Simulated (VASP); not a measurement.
# Co3As (Fm-3m) in VASP: relaxation of cell and atoms with PBE

Aim: the relaxation of cell and atoms of Co3As with PBE.

Program: VASP 6.6.1. These are calculated values, not measurements. Logs are shortened: lines on timing, memory, paths and dates and some standing lists are left out, and cuts for length are marked.

**1. The cell of the first run**

Symmetry: Fm-3m, No. 225, cubic system. The conventional cell has a = 6.150 Å, b = 6.150 Å, c = 6.150 Å, α = 90.00°, β = 90.00°, γ = 90.00°. Within 3.5 Å of Co (site symmetry m-3m) lie 8 Co at 2.66 Å and 6 As at 3.07 Å. Within 3.5 Å of Co (site symmetry -43m) lie 10 Co at 2.66 to 3.07 Å and 4 As at 2.66 Å. Within 3.5 Å of As (site symmetry m-3m) lie 14 Co at 2.66 to 3.07 Å.

**2. Relaxation of cell and atoms, PBE, collinear spin, ferromagnetic start**

INCAR

```
SYSTEM = Co3As
ALGO     = Normal         ! electronic algorithm
EDIFF    = 1E-6           ! SCF threshold, eV
EDIFFG   = -0.04          ! ionic threshold
ENCUT    = 600            ! plane-wave cutoff, eV
GGA      = PE             ! functional
IBRION   = 2              ! ionic algorithm
ISIF     = 3              ! what is computed and relaxed
ISMEAR   = 0              ! smearing method
ISPIN    = 2              ! spin polarisation
LASPH    = .True.         ! aspherical terms in the spheres
LCHARG   = .False.        ! write CHGCAR
LMAXMIX  = 4              ! l up to which the mixer works
LORBIT   = 11             ! projections on sites
LREAL    = .False.        ! projectors in reciprocal space
LWAVE    = .False.        ! write WAVECAR
MAGMOM   = 1.93 1.72 1.72 0 ! initial moments
NELM     = 150            ! most SCF steps
NSW      = 90             ! ionic steps
PREC     = Accurate       ! precision mode
SIGMA    = 0.1            ! smearing width, eV
```

KPOINTS

```
k-points
0
Gamma
  6 6 6
  0 0 0
```

POSCAR

```
Co3As
1.0
    0.0000000000      3.0747705887      3.0747705887
    3.0747705887      0.0000000000      3.0747705887
    3.0747705887      3.0747705887      0.0000000000
Co As
3 1
Direct
    0.5000000000      0.5000000000      0.5000000000
    0.2500000000      0.2500000000      0.2500000000
    0.7500000000      0.7500000000      0.7500000000
    0.0000000000      0.0000000000      0.0000000000
```

Potentials or basis: VASP PAW PBE potentials, release 64 (Co, As).

Command:

```bash
> cat potpaw_PBE.64/Co/POTCAR potpaw_PBE.64/As/POTCAR > POTCAR
> mpirun -np 1 vasp_std > vasp.out
```

OUTCAR:

```text
SYSTEM = Co3As
   EDIFF = 1E-6
   EDIFFG = -0.04
   ENCUT = 600
   GGA = PE
   IBRION = 2
   ISIF = 3
   ISMEAR = 0
   ISPIN = 2
   LASPH = .True.
   LORBIT = 11
   LREAL = .False.
   NELM = 150
   NSW = 90
   PREC = Accurate

 ion  position               nearest neighbor table
   1  0.500  0.500  0.500-   2 2.66   2 2.66   2 2.66   2 2.66   3 2.66   3 2.66   3 2.66   3 2.66

   2  0.250  0.250  0.250-   4 2.66   4 2.66   4 2.66   1 2.66   4 2.66   1 2.66   1 2.66   1 2.66
                             3 3.07   3 3.07   3 3.07   3 3.07   3 3.07   3 3.07
   3  0.750  0.750  0.750-   1 2.66   1 2.66   1 2.66   1 2.66   4 2.66   4 2.66   4 2.66   4 2.66
                             2 3.07   2 3.07   2 3.07   2 3.07   2 3.07   2 3.07
   4  0.000  0.000  0.000-   3 2.66   3 2.66   3 2.66   2 2.66   3 2.66   2 2.66   2 2.66   2 2.66

  LATTYP: Found a face centered cubic cell.
 ALAT       =     6.1495411774

  Lattice vectors:

 A1 = (   0.0000000000,   3.0747705887,   3.0747705887)
 A2 = (   3.0747705887,   0.0000000000,   3.0747705887)
 A3 = (   3.0747705887,   3.0747705887,   0.0000000000)

Analysis of symmetry for initial positions (statically):
=====================================================================
 Subroutine PRICEL returns:
 Original cell was already a primitive cell.

 Routine SETGRP: Setting up the symmetry group for a
 face centered cubic supercell.

 Subroutine GETGRP returns: Found 48 space group operations
 (whereof 48 operations were pure point group operations)
 out of a pool of 48 trial point group operations.

The static configuration has the point symmetry O_h .

Analysis of symmetry for dynamics (positions and initial velocities):
=====================================================================
 Subroutine PRICEL returns:
 Original cell was already a primitive cell.

 Routine SETGRP: Setting up the symmetry group for a
 face centered cubic supercell.

 Subroutine GETGRP returns: Found 48 space group operations
 (whereof 48 operations were pure point group operations)
 out of a pool of 48 trial point group operations.

The dynamic configuration has the point symmetry O_h .

Analysis of structural, dynamic, and magnetic symmetry:
=====================================================================
 Subroutine PRICEL returns:
 Original cell was already a primitive cell.

 Routine SETGRP: Setting up the symmetry group for a
 face centered cubic supercell.

 Subroutine GETGRP returns: Found 48 space group operations
 (whereof 48 operations were pure point group operations)
 out of a pool of 48 trial point group operations.

The overall configuration has the point symmetry O_h .

 Subroutine INISYM returns: Found 48 space group operations
 (whereof 48 operations are pure point group operations),
 and found     1 'primitive' translations

----------------------------------------------------------------------------------------

                                     Primitive cell

  volume of cell :      58.1391

  direct lattice vectors                    reciprocal lattice vectors
     0.000000000  3.074770589  3.074770589    -0.162613758  0.162613758  0.162613758
     3.074770589  0.000000000  3.074770589     0.162613758 -0.162613758  0.162613758
     3.074770589  3.074770589  0.000000000     0.162613758  0.162613758 -0.162613758

  length of vectors
     4.348382268  4.348382268  4.348382268     0.281655291  0.281655291  0.281655291

  position of ions in fractional coordinates (direct lattice)
     0.500000000  0.500000000  0.500000000
     0.250000000  0.250000000  0.250000000
     0.750000000  0.750000000  0.750000000
     0.000000000  0.000000000  0.000000000

  ion indices of the primitive-cell ions
   primitive index   ion index
                 1           1
                 2           2
                 3           3
                 4           4

----------------------------------------------------------------------------------------

 KPOINTS: k-points

Automatic generation of k-mesh.
 Grid dimensions read from file:
 generate k-points for:    6    6    6

 Generating k-lattice:

  Cartesian coordinates                     Fractional coordinates (reciprocal lattice)
    -0.027102293  0.027102293  0.027102293     0.166666667  0.000000000  0.000000000
     0.027102293 -0.027102293  0.027102293     0.000000000  0.166666667  0.000000000
     0.027102293  0.027102293 -0.027102293     0.000000000  0.000000000  0.166666667

  Length of vectors
     0.046942548  0.046942548  0.046942548

  Shift w.r.t. Gamma in fractional coordinates (k-lattice)
     0.000000000  0.000000000  0.000000000

 Subroutine IBZKPT returns following result:
 ===========================================

 Found     16 irreducible k-points:

 Following reciprocal coordinates:
            Coordinates               Weight
  0.000000  0.000000  0.000000      1.000000
  0.166667  0.000000  0.000000      8.000000
  0.333333  0.000000  0.000000      8.000000
  0.500000  0.000000  0.000000      4.000000
  0.166667  0.166667  0.000000      6.000000
  0.333333  0.166667  0.000000     24.000000
[... 8 lines left out ...]
 -0.333333  0.333333  0.166667     24.000000
 -0.333333  0.500000  0.166667     12.000000
   k-points           NKPTS =     16   k-points in BZ     NKDIM =     16   number of bands    NBANDS=     23
   number of dos      NEDOS =    301   number of ions     NIONS =      4
   total plane-waves  NPLWV =  46656
   dimension x,y,z NGX =    36 NGY =   36 NGZ =   36
   dimension x,y,z NGXF=    72 NGYF=   72 NGZF=   72
   ions per type =               3   1
   NGX,Y,Z   is equivalent  to a cutoff of  13.76, 13.76, 13.76 a.u.
   NGXF,Y,Z  is equivalent  to a cutoff of  27.53, 27.53, 27.53 a.u.
 SYSTEM =  Co3As
   PREC   = accura    normal or accurate (medium, high low for compatibility)
   ISTART =      0    job   : 0-new  1-cont  2-samecut
   ICHARG =      2    charge: 1-file 2-atom 10-const
   ISPIN  =      2    spin polarized calculation?
   LNONCOLLINEAR =      F non collinear calculations
   LSORBIT =      F    spin-orbit coupling
   LASPH  =      T    aspherical Exc in radial PAW
   ENCUT  =  600.0 eV  44.10 Ry    6.64 a.u.   8.68  8.68  8.68*2*pi/ulx,y,z
   NELM   =    150;   NELMIN=  2; NELMDL= -5     # of ELM steps
   EDIFF  = 0.1E-05   stopping-criterion for ELM
   LREAL  =      F    real-space projection
   EDIFFG = -.4E-01   stopping-criterion for IOM
   NSW    =     90    number of steps for IOM
   IBRION =      2    ionic relax: 0-MD 1-quasi-New 2-CG
   NFREE  =      1    steps in history (QN), initial steepest desc. (CG)
   ISIF   =      3    stress and relaxation
   ISYM   =      2    0-nonsym 1-usesym 2-fastsym
   POTIM  = 0.5000    time-step for ionic-motion
   TEBEG  =    0.0;   TEEND  =   0.0 temperature during run
   PSTRESS=    0.0 pullay stress
   NELECT =      32.0000    total number of electrons
   NUPDOWN=      -1.0000    fix difference up-down
   EMIN   =  10.00;   EMAX   =-10.00  energy-range for DOS
   EFERMI =   0.00;   METHOD = LEGACY
   ISMEAR =     0;   SIGMA  =   0.10  broadening in eV -4-tet -1-fermi 0-gaus
   EFERMI_NEDOS =   21; number of points for ismear=-14 and -15
   IALGO  =     38    algorithm
   IMIX   =      4    mixing-type and parameters
     AMIX     =   0.40;   BMIX     =  1.00
     AMIX_MAG =   1.60;   BMIX_MAG =  1.00
  volume/ion in A,a.u.               =      14.53        98.09
  Fermi-wavevector in a.u.,A,eV,Ry     =   1.341638  2.535329 24.490395  1.799993
  Thomas-Fermi vector in A             =   2.469856
   LORBIT       =     11    0 simple, 1 ext, 2 COOP (PROOUT), +10 PAW based schemes
   GGA     = PE    functional components
   LHFCALC =     F    Hartree Fock is set to
   AEXX    =    0.0000 exact exchange contribution
   IVDW    =     0    specifies the selected vdW correction
   LEPSILON=     F    determine dielectric tensor
   LRPA    =     F    only Hartree local field effects (RPA)
 conjugate gradient relaxation of ions
 spin polarized calculation
 Gauss-broadening in eV      SIGMA  =   0.10
  energy-cutoff  :      600.00
  volume of cell :       58.14
 maximum number of plane-waves:      1964
   NGX = 17   NGY = 17   NGZ = 17

--------------------------------------- Ionic step        1  -------------------------------------------

 number of electron      32.0000011 magnetization       4.6313118

 Free energy of the ion-electron system (eV)
  ---------------------------------------------------
  ext. energy  EPLUGINS =         0.00000000
  ---------------------------------------------------
  free energy    TOTEN  =       -24.69145278 eV

  energy without entropy =      -24.67875499  energy(sigma->0) =      -24.68510388

 E-fermi :   7.7345     XC(G=0): -11.8311

 val. band max:        7.7243003084   @ k =   0.5000   0.0000   0.0000
 cond. band min:       7.7737390941   @ k =  -0.3333   0.1667   0.0000
 fundamental gap:      0.0494387857
 Fermi energy:         7.7344718774

 spin component 1

 k-point     1 :       0.0000    0.0000    0.0000
  band No.  band energies     occupation
      1      -4.7656      1.00000
      2       3.5844      1.00000
      3       3.5844      1.00000
      4       3.5844      1.00000
      5       4.1227      1.00000
      6       4.1227      1.00000
[... 897 lines left out ...]
  energy  without entropy=      -25.3538871623  energy(sigma->0) =      -25.36800876

--------------------------------------- Ionic step        3  -------------------------------------------

 number of electron      31.9999996 magnetization       4.3021391

 Free energy of the ion-electron system (eV)
  ---------------------------------------------------
  ext. energy  EPLUGINS =         0.00000000
  ---------------------------------------------------
  free energy    TOTEN  =       -25.60682289 eV

  energy without entropy =      -25.58631397  energy(sigma->0) =      -25.59656843

 E-fermi :  10.5396     XC(G=0): -12.9503

 val. band max:       10.5089827509   @ k =  -0.1667   0.1667   0.0000
 cond. band min:      10.5415221195   @ k =   0.3333   0.1667   0.0000
 fundamental gap:      0.0325393686
 Fermi energy:        10.5395823708

 spin component 1

 k-point     1 :       0.0000    0.0000    0.0000
  band No.  band energies     occupation
      1      -3.4768      1.00000
      2       5.3079      1.00000
      3       5.3079      1.00000
      4       5.3079      1.00000
      5       6.0591      1.00000
      6       6.0591      1.00000
[... 855 lines left out ...]
  FREE ENERGIE OF THE ION-ELECTRON SYSTEM (eV)
  ---------------------------------------------------
  free  energy   TOTEN  =       -25.6068228875 eV

  energy  without entropy=      -25.5863139659  energy(sigma->0) =      -25.59656843

 reached required accuracy - stopping structural energy minimisation

 total charge

# of ion       s       p       d       tot
------------------------------------------
    1        0.420   0.440   7.364   8.224
    2        0.409   0.474   7.400   8.283
    3        0.409   0.474   7.400   8.283
    4        1.198   1.439   0.129   2.766
--------------------------------------------------
tot          2.437   2.826  22.293  27.556

 magnetization (x)

# of ion       s       p       d       tot
------------------------------------------
    1        0.000  -0.007   1.525   1.519
    2        0.010  -0.008   1.391   1.393
    3        0.010  -0.008   1.391   1.393
    4        0.027   0.025  -0.012   0.039
--------------------------------------------------
tot          0.046   0.002   4.296   4.345
```

Run time: 5.7 min. Hardware: 1 thread of AMD EPYC 7R43 (Zen 3), shared host; peak memory 0.24 GiB.

What came out:

- Free energy: -25.6068 eV
- Relaxed volume: 11.77 Å³/atom
- Relaxed cell: a = 4.053 Å, b = 4.053 Å, c = 4.053 Å, α = 60.00°, β = 60.00°, γ = 60.00°
- Space group after relaxing (to 0.05 Å): Fm-3m (No. 225)
- Energy gained by relaxing: 228.8 meV/atom
- Ionic steps: 3
- Pressure after relaxing: 0.1 GPa
- Net moment: 4.30 μB per cell
- Site moments: Co +1.52, +1.39; As +0.04 μB
- Valence electrons inside the program's atomic spheres: Co 8.22, 8.28; As 2.77

Step by step:
| step | energy change (eV) | largest force (eV/Å) | pressure (GPa) | volume (Å³) |
| --- | --- | --- | --- | --- |
| 1 | 0.0000 | 0.0000 | -22.20 | 58.14 |
| 2 | -0.6907 | 0.0000 | 18.50 | 42.78 |
| 3 | -0.9154 | 0.0000 | 0.14 | 47.08 |

Final structure:
```
CELL_PARAMETERS angstrom
0.00000 2.86601 2.86601
2.86601 0.00000 2.86601
2.86601 2.86601 0.00000
ATOMIC_POSITIONS crystal
Co 0.50000 0.50000 0.50000
Co 0.25000 0.25000 0.25000
Co 0.75000 0.75000 0.75000
As 0.00000 0.00000 0.00000
```

Levels at points of the mesh, in eV from the Fermi level:
Spin up:
| k point | band 14 | band 15 | band 16 | band 17 | band 18 | band 19 | band 20 | band 21 |
| --- | --- | --- | --- | --- | --- | --- | --- | --- |
| (0.00, 0.00, 0.00) | -1.63 | -1.22 | -1.22 | -0.54 | 1.72 | 1.72 | 1.72 | 4.67 |
| (0.50, 0.00, 0.00) | -1.72 | -1.27 | -1.22 | -1.22 | 1.13 | 1.56 | 1.56 | 3.58 |
| (0.50, 0.50, 0.00) | -1.78 | -1.70 | -1.44 | -1.35 | -1.20 | -1.20 | 1.59 | 3.49 |
Spin down:
```tsv
k point	band 10	band 11	band 12	band 13	band 14	band 15	band 16	band 17	band 18	band 19
(0.00, 0.00, 0.00)	-0.50	-0.50	-0.50	-0.36	0.10	0.10	0.35	0.35	2.30	2.30
(0.50, 0.00, 0.00)	-1.63	-1.31	-1.31	-0.09	-0.09	0.16	0.16	0.31	1.59	2.51
(0.50, 0.50, 0.00)	-1.35	-1.35	-1.10	-0.66	-0.48	0.16	0.31	0.40	0.40	0.51
```

Caveat: the volume moved by over 15 % at a fixed basis, so the end points are rough.
